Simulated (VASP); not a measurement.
The system is LaPPd3.

```
CELL_PARAMETERS angstrom
-4.55706 4.55706 4.55706
4.55706 -4.55706 4.55706
4.55706 4.55706 -4.55706
ATOMIC_POSITIONS crystal
La 0.00000 0.00000 0.00000
La 0.00000 0.50000 0.50000
La 0.50000 0.00000 0.50000
La 0.50000 0.50000 0.00000
Pd 0.31704 0.31704 0.54009
Pd 0.68296 0.22305 0.00000
Pd 0.77695 0.77695 0.45991
Pd 0.22305 0.68296 0.00000
Pd 0.54009 0.31704 0.31704
Pd 0.00000 0.68296 0.22305
Pd 0.45991 0.77695 0.77695
Pd 0.00000 0.22305 0.68296
Pd 0.31704 0.54009 0.31704
Pd 0.22305 0.00000 0.68296
Pd 0.77695 0.45991 0.77695
Pd 0.68296 0.00000 0.22305
P 0.62023 0.62023 0.62023
P 0.37977 0.00000 0.00000
P 0.00000 0.00000 0.37977
P 0.00000 0.37977 0.00000
```

* Program: VASP 6.6.1
* Task: relaxation of cell and atoms
* Functional: PBE
* Dispersion: D3(BJ)
* Potentials or basis: VASP PAW PBE potentials, release 64 (La, Pd, P)
* Cutoff: 600 eV
* k mesh: 6 × 6 × 6
* Occupations: gaussian, width 0.1 eV
* Spin: no spin polarisation

At the start: pressure -4.8 GPa; volume 18.93 Å³/atom.

Where does the relaxation end?

Over 18 steps the energy falls by 12.1 meV/atom and the volume is 18.15 Å³/atom (-4.1 %); space group I-43m (No. 217, to 0.1 Å) before and after.

Step by step:
| step | energy change (eV) | largest force (eV/Å) | pressure (GPa) | volume (Å³) |
| --- | --- | --- | --- | --- |
| 1 | 0.0000 | 0.0184 | -4.82 | 378.54 |
| 2 | 0.0801 | 0.4768 | 6.60 | 348.20 |
| 3 | -0.2288 | 0.2108 | -0.04 | 364.02 |
| 4 | -0.2288 | 0.2151 | 0.07 | 363.73 |
| 5 | -0.2353 | 0.1222 | 0.07 | 363.47 |
| 6 | -0.2375 | 0.0583 | 0.07 | 363.23 |
| 7 | -0.2396 | 0.0425 | -0.11 | 363.63 |
| 8 | -0.2404 | 0.0317 | -0.25 | 363.95 |
| 9 | -0.2416 | 0.0214 | -0.06 | 363.40 |
| 10 | -0.2419 | 0.0183 | 0.06 | 363.09 |
| 11 | -0.2419 | 0.0181 | 0.09 | 363.00 |
| 12 | -0.2422 | 0.0156 | 0.06 | 363.05 |
| 13 | -0.2423 | 0.0147 | 0.03 | 363.10 |
| 14 | -0.2424 | 0.0146 | 0.02 | 363.12 |
| 15 | -0.2424 | 0.0145 | 0.01 | 363.13 |
| 16 | -0.2424 | 0.0080 | -0.01 | 363.19 |
| 17 | -0.2425 | 0.0055 | -0.04 | 363.24 |
| 18 | -0.2425 | 0.0031 | 0.02 | 363.07 |

Final structure:
```cif
data_structure
_symmetry_space_group_name_H-M 'P 1'
_symmetry_Int_Tables_number 1
_cell_length_a 7.7841
_cell_length_b 7.7841
_cell_length_c 7.7841
_cell_angle_alpha 109.471
_cell_angle_beta 109.471
_cell_angle_gamma 109.471
_cell_volume 363.07
loop_
_atom_site_label
_atom_site_type_symbol
_atom_site_fract_x
_atom_site_fract_y
_atom_site_fract_z
_atom_site_occupancy
La1 La 0.00000 0.00000 0.00000 1
La2 La 0.00000 0.50000 0.50000 1
La3 La 0.50000 0.00000 0.50000 1
La4 La 0.50000 0.50000 0.00000 1
Pd1 Pd 0.31825 0.31825 0.54131 1
Pd2 Pd 0.68175 0.22307 0.00000 1
Pd3 Pd 0.77693 0.77693 0.45868 1
Pd4 Pd 0.22307 0.68175 0.00000 1
Pd5 Pd 0.54131 0.31825 0.31825 1
Pd6 Pd 0.00000 0.68175 0.22307 1
Pd7 Pd 0.45868 0.77693 0.77693 1
Pd8 Pd 0.00000 0.22307 0.68175 1
Pd9 Pd 0.31825 0.54131 0.31825 1
Pd10 Pd 0.22307 0.00000 0.68175 1
Pd11 Pd 0.77693 0.45868 0.77693 1
Pd12 Pd 0.68175 0.00000 0.22307 1
P1 P 0.62442 0.62442 0.62442 1
P2 P 0.37558 0.00000 0.00000 1
P3 P 0.00000 0.00000 0.37558 1
P4 P 0.00000 0.37558 0.00000 1
```

Timing: the PBE+D3(BJ) cell relaxation behind this (20 atoms in its input) took 84 min (wall time) on one NVIDIA H100 GPU, with one MPI rank of AMD EPYC 7R13 (Zen 3). The command was `mpirun -np 1 vasp_std > vasp.out`. The host and GPU were shared with other jobs, which can slow a run.
